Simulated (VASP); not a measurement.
# Se (P3_121) in VASP: single point with r2SCAN

Aim: the single point of Se with r2SCAN.

Program: VASP 6.6.1. These are calculated values, not measurements. Logs are shortened: lines on timing, memory, paths and dates and some standing lists are left out, and cuts for length are marked.

### 1 The cell of the first run

Symmetry: P3_121, No. 152, trigonal system. The conventional cell has a = 4.504 Å, b = 4.504 Å, c = 4.992 Å, α = 90.00°, β = 90.00°, γ = 120.00°. Within 3.1 Å of Se (site symmetry 2) lie 2 Se at 2.37 Å.

### 2 Single point, r2SCAN

POSCAR

```
Se
1.0
    4.5042231046      0.0000000000      0.0000000000
   -2.2521115523      3.9007716329      0.0000000000
    0.0000000000      0.0000000000      4.9919074046
Se
3
Direct
    0.2171678380      0.0000000000      0.3333333333
    0.0000000000      0.2171678380      0.6666666667
    0.7828321620      0.7828321620      0.0000000000
```

INCAR.step1

```
SYSTEM = Se
ALGO = Normal
EDIFF = 1E-4
ENCUT = 520
GGA = PE
ISMEAR = -1
LASPH = .TRUE.
LCHARG = .FALSE.
LREAL = .FALSE.
LWAVE = .TRUE.
NBANDS = 16
NELM = 100
PREC = Accurate
SIGMA = 0.02
```

INCAR.step2

```
SYSTEM = Se
ALGO = Normal
EDIFF = 1E-7
ENCUT = 520
ISIF = 2
ISMEAR = -1
ISTART = 1
LASPH = .TRUE.
LCHARG = .TRUE.
LELF = .TRUE.
LMIXTAU = .TRUE.
LREAL = .FALSE.
LVHAR = .TRUE.
LWAVE = .FALSE.
METAGGA = R2SCAN
NBANDS = 16
NELM = 100
PREC = Accurate
SIGMA = 0.02
```

KPOINTS

```
k-points
0
G
  12 12 9
  0 0 0
```

Potentials or basis: VASP PAW PBE potentials, release 64 (Se).

On the command line:

```bash
$ cat potpaw_PBE.64/Se/POTCAR > POTCAR
$ cp INCAR.step1 INCAR
$ mpirun -np 1 vasp_std > vasp.out
$ cp INCAR.step2 INCAR
$ mpirun -np 1 vasp_std > vasp.out
```

OUTCAR:

```text
SYSTEM = Se
   EDIFF = 1E-7
   ENCUT = 520
   ISIF = 2
   ISMEAR = -1
   ISTART = 1
   LASPH = .TRUE.
   LREAL = .FALSE.
   METAGGA = R2SCAN
   NELM = 100
   PREC = Accurate

 ion  position               nearest neighbor table
   1  0.217  0.000  0.333-   3 2.37   2 2.37
   2  0.000  0.217  0.667-   3 2.37   1 2.37
   3  0.783  0.783  0.000-   1 2.37   2 2.37

  LATTYP: Found a hexagonal cell.
 ALAT       =     4.5042231046
 C/A-ratio  =     1.1082726785

  Lattice vectors:

 A1 = (   4.5042231046,   0.0000000000,   0.0000000000)
 A2 = (  -2.2521115523,   3.9007716329,   0.0000000000)
 A3 = (   0.0000000000,   0.0000000000,   4.9919074046)

Analysis of symmetry for initial positions (statically):
=====================================================================
 Subroutine PRICEL returns:
 Original cell was already a primitive cell.

 Routine SETGRP: Setting up the symmetry group for a
 hexagonal supercell.

 Subroutine GETGRP returns: Found  6 space group operations
 (whereof  2 operations were pure point group operations)
 out of a pool of 24 trial point group operations.

The static configuration has the point symmetry C_2 .
 The point group associated with its full space group is D_3 .

Analysis of symmetry for dynamics (positions and initial velocities):
=====================================================================
 Subroutine PRICEL returns:
 Original cell was already a primitive cell.

 Routine SETGRP: Setting up the symmetry group for a
 hexagonal supercell.

 Subroutine GETGRP returns: Found  6 space group operations
 (whereof  2 operations were pure point group operations)
 out of a pool of 24 trial point group operations.

The dynamic configuration has the point symmetry C_2 .
 The point group associated with its full space group is D_3 .

 Subroutine INISYM returns: Found  6 space group operations
 (whereof  2 operations are pure point group operations),
 and found     1 'primitive' translations

----------------------------------------------------------------------------------------

                                     Primitive cell

  volume of cell :      87.7075

  direct lattice vectors                    reciprocal lattice vectors
     4.504223105  0.000000000  0.000000000     0.222013869  0.128179767  0.000000000
    -2.252111552  3.900771633  0.000000000     0.000000000  0.256359534  0.000000000
     0.000000000  0.000000000  4.991907405     0.000000000  0.000000000  0.200324229

  length of vectors
     4.504223105  4.504223105  4.991907405     0.256359534  0.256359534  0.200324229

  position of ions in fractional coordinates (direct lattice)
     0.217167838  0.000000000  0.333333333
     0.000000000  0.217167838  0.666666667
     0.782832162  0.782832162  0.000000000

  ion indices of the primitive-cell ions
   primitive index   ion index
                 1           1
                 2           2
                 3           3

----------------------------------------------------------------------------------------

 KPOINTS: k-points

Automatic generation of k-mesh.
 Grid dimensions read from file:
 generate k-points for:   12   12    9

 Generating k-lattice:

  Cartesian coordinates                     Fractional coordinates (reciprocal lattice)
     0.018501156  0.010681647  0.000000000     0.083333333  0.000000000  0.000000000
     0.000000000  0.021363295  0.000000000     0.000000000  0.083333333  0.000000000
     0.000000000  0.000000000  0.022258248     0.000000000  0.000000000  0.111111111

  Length of vectors
     0.021363295  0.021363295  0.022258248

  Shift w.r.t. Gamma in fractional coordinates (k-lattice)
     0.000000000  0.000000000  0.000000000

 Subroutine IBZKPT returns following result:
 ===========================================

 Found    143 irreducible k-points:

 Following reciprocal coordinates:
            Coordinates               Weight
  0.000000  0.000000  0.000000      1.000000
  0.083333  0.000000  0.000000      6.000000
  0.166667  0.000000  0.000000      6.000000
  0.250000  0.000000  0.000000      6.000000
  0.333333 -0.000000  0.000000      6.000000
  0.416667  0.000000  0.000000      6.000000
[... 16 lines left out ...]
  0.166667  0.000000  0.111111      6.000000
  0.000000  0.166667  0.111111      6.000000
 [... further k-points ...]
   k-points           NKPTS =    143   k-points in BZ     NKDIM =    143   number of bands    NBANDS=     16
   number of dos      NEDOS =    301   number of ions     NIONS =      3
   total plane-waves  NPLWV =  51840
   dimension x,y,z NGX =    36 NGY =   36 NGZ =   40
   dimension x,y,z NGXF=    72 NGYF=   72 NGZF=   80
   ions per type =               3
   NGX,Y,Z   is equivalent  to a cutoff of  13.29, 13.29, 13.32 a.u.
   NGXF,Y,Z  is equivalent  to a cutoff of  26.57, 26.57, 26.64 a.u.
 SYSTEM =  Se
   PREC   = accura    normal or accurate (medium, high low for compatibility)
   ISTART =      1    job   : 0-new  1-cont  2-samecut
   ICHARG =      0    charge: 1-file 2-atom 10-const
   ISPIN  =      1    spin polarized calculation?
   LNONCOLLINEAR =      F non collinear calculations
   LSORBIT =      F    spin-orbit coupling
   LASPH  =      T    aspherical Exc in radial PAW
   ENCUT  =  520.0 eV  38.22 Ry    6.18 a.u.   8.37  8.37  9.28*2*pi/ulx,y,z
   NELM   =    100;   NELMIN=  2; NELMDL=  0     # of ELM steps
   EDIFF  = 0.1E-06   stopping-criterion for ELM
   LREAL  =      F    real-space projection
   EDIFFG = 0.1E-05   stopping-criterion for IOM
   NSW    =      0    number of steps for IOM
   IBRION =     -1    ionic relax: 0-MD 1-quasi-New 2-CG
   NFREE  =      0    steps in history (QN), initial steepest desc. (CG)
   ISIF   =      2    stress and relaxation
   ISYM   =      2    0-nonsym 1-usesym 2-fastsym
   POTIM  = 0.5000    time-step for ionic-motion
   TEBEG  =    0.0;   TEEND  =   0.0 temperature during run
   PSTRESS=    0.0 pullay stress
   NELECT =      18.0000    total number of electrons
   NUPDOWN=      -1.0000    fix difference up-down
   EMIN   =  10.00;   EMAX   =-10.00  energy-range for DOS
   EFERMI =   0.00;   METHOD = LEGACY
   ISMEAR =    -1;   SIGMA  =   0.02  broadening in eV -4-tet -1-fermi 0-gaus
   EFERMI_NEDOS =   21; number of points for ismear=-14 and -15
   IALGO  =     38    algorithm
   IMIX   =      4    mixing-type and parameters
     AMIX     =   0.40;   BMIX     =  1.00
     AMIX_MAG =   1.60;   BMIX_MAG =  1.00
  volume/ion in A,a.u.               =      29.24       197.29
  Fermi-wavevector in a.u.,A,eV,Ry     =   0.965651  1.824815 12.687176  0.932481
  Thomas-Fermi vector in A             =   2.095385
   LORBIT       =      0    0 simple, 1 ext, 2 COOP (PROOUT), +10 PAW based schemes
   METAGGA = R2SCAN    functional components
   LHFCALC =     F    Hartree Fock is set to
   AEXX    =    0.0000 exact exchange contribution
   IVDW    =     0    specifies the selected vdW correction
   LEPSILON=     F    determine dielectric tensor
   LRPA    =     F    only Hartree local field effects (RPA)
 non-spin polarized calculation
  energy-cutoff  :      520.00
  volume of cell :       87.71
 maximum number of plane-waves:      2391
 NGX is ok and might be reduce to    36

 number of electron      18.0000000 magnetization

 Free energy of the ion-electron system (eV)
  ---------------------------------------------------
  ext. energy  EPLUGINS =         0.00000000
  ---------------------------------------------------
  free energy    TOTEN  =       -42.92832693 eV

  energy without entropy =      -42.92832693  energy(sigma->0) =      -42.92832693

 E-fermi :   2.1312     XC(G=0):  -8.9206

 val. band max:        1.7174932855   @ k =  -0.0833   0.5000   0.4444
 cond. band min:       3.1612399641   @ k =   0.3333   0.3333   0.4444
 fundamental gap:      1.4437466786
 Fermi energy:         2.1311910976

 k-point     1 :       0.0000    0.0000    0.0000
  band No.  band energies     occupation
      1     -14.4878      2.00000
      2     -10.2867      2.00000
      3     -10.2867      2.00000
      4      -2.2358      2.00000
      5      -2.2358      2.00000
      6      -1.9100      2.00000
[... 8 lines left out ...]
     15       8.7736      0.00000
     16      10.6905      0.00000

 k-point     2 :       0.0833    0.0000    0.0000
  band No.  band energies     occupation
      1     -14.4660      2.00000
      2     -10.3085      2.00000
      3     -10.2853      2.00000
      4      -2.4242      2.00000
      5      -2.3106      2.00000
      6      -1.8319      2.00000
[... 8 lines left out ...]
     15       8.9752      0.00000
     16      10.6753      0.00000

 k-point     3 :       0.1667    0.0000    0.0000
  band No.  band energies     occupation
      1     -14.4045      2.00000
      2     -10.3717      2.00000
      3     -10.2813      2.00000
      4      -2.7436      2.00000
      5      -2.4749      2.00000
      6      -1.7645      2.00000
[... 8 lines left out ...]
     15       9.5021      0.00000
     16      10.7209      0.00000

 k-point     4 :       0.2500    0.0000    0.0000
  band No.  band energies     occupation
      1     -14.3159      2.00000
      2     -10.4666      2.00000
      3     -10.2758      2.00000
      4      -3.0227      2.00000
      5      -2.6508      2.00000
      6      -1.7384      2.00000
[... 8 lines left out ...]
     15      10.1418      0.00000
     16      11.0801      0.00000
[... 324 lines left out ...]
 k-point    22 :       0.0000    0.0833    0.1111
  band No.  band energies     occupation
      1     -14.4059      2.00000
      2     -11.0366      2.00000
      3      -9.5757      2.00000
      4      -2.5506      2.00000
      5      -2.3038      2.00000
      6      -1.7637      2.00000
[... 8 lines left out ...]
     15       9.2410      0.00000
     16      10.3304      0.00000

 k-point    23 :       0.1667    0.0000    0.1111
  band No.  band energies     occupation
      1     -14.3452      2.00000
      2     -11.0366      2.00000
      3      -9.6439      2.00000
      4      -2.8130      2.00000
      5      -2.4344      2.00000
      6      -1.7358      2.00000
[... 8 lines left out ...]
     15       9.7614      0.00000
     16      10.2076      0.00000

 k-point    24 :       0.0000    0.1667    0.1111
  band No.  band energies     occupation
      1     -14.3449      2.00000
      2     -11.0430      2.00000
      3      -9.6329      2.00000
      4      -2.6975      2.00000
      5      -2.6693      2.00000
      6      -1.6831      2.00000
[... 8 lines left out ...]
     15       9.4905      0.00000
     16      10.8426      0.00000

 [... further k-points ...]

------------------------ aborting loop because EDIFF is reached ----------------------------------------

  FORCE on cell =-STRESS in cart. coord.  units (eV):
  Direction    XX          YY          ZZ          XY          YZ          ZX
  --------------------------------------------------------------------------------------
  -------------------------------------------------------------------------------------
  Total       -0.0078027     -0.0078027     -0.0265211      0.0000000      0.0000000      0.0000000
  in kB       -0.1425345     -0.1425345     -0.4844689      0.0000000      0.0000000      0.0000000
  external PRESSURE =      -0.2565126 kB  Pullay stress =       0.0000000 kB

 VOLUME and BASIS-vectors are now :
 -----------------------------------------------------------------------------
  energy-cutoff  :      520.00
  volume of cell :       87.71
      direct lattice vectors                 reciprocal lattice vectors
     4.504223105  0.000000000  0.000000000     0.222013869  0.128179767  0.000000000
    -2.252111552  3.900771633  0.000000000     0.000000000  0.256359534  0.000000000
     0.000000000  0.000000000  4.991907405     0.000000000  0.000000000  0.200324229

 POSITION                                       TOTAL-FORCE (eV/Angst)
 -----------------------------------------------------------------------------------
      0.97817      0.00000      1.66397         0.000064      0.000000     -0.000000
     -0.48909      0.84712      3.32794        -0.000032      0.000055      0.000000
      1.76303      3.05365      0.00000        -0.000032     -0.000055     -0.000000
 -----------------------------------------------------------------------------------
    total drift:                                0.000000      0.000001     -0.000000

  FREE ENERGIE OF THE ION-ELECTRON SYSTEM (eV)
  ---------------------------------------------------
  free  energy   TOTEN  =       -42.9283269288 eV

  energy  without entropy=      -42.9283269288  energy(sigma->0) =      -42.92832693
```

It took 12 min on 1 thread of Intel Xeon 6975P-C (Granite Rapids), shared host; peak memory 0.33 GiB.

What came out:

```yaml
Free_energy: -42.9283 eV
Pressure: 0.0 GPa
Band_gap_on_the_k_mesh: 1.44 eV (least direct gap 1.59 eV)
```

Levels at points of the mesh, in eV from the valence-band top:
```tsv
k point	band 6	band 7	band 8	band 9	band 10	band 11	band 12	band 13
(0.00, 0.00, 0.00)	-3.63	-2.04	-2.04	-0.37	2.28	2.28	2.61	6.49
(0.50, 0.00, 0.00)	-3.26	-2.71	-1.84	-0.94	2.33	2.79	4.25	6.06
```

Caveat: the PAW data sets were made with another functional, which shifts forces and pressure a little. r2SCAN opens gaps a little over a GGA but as a rule still falls short of measured ones.
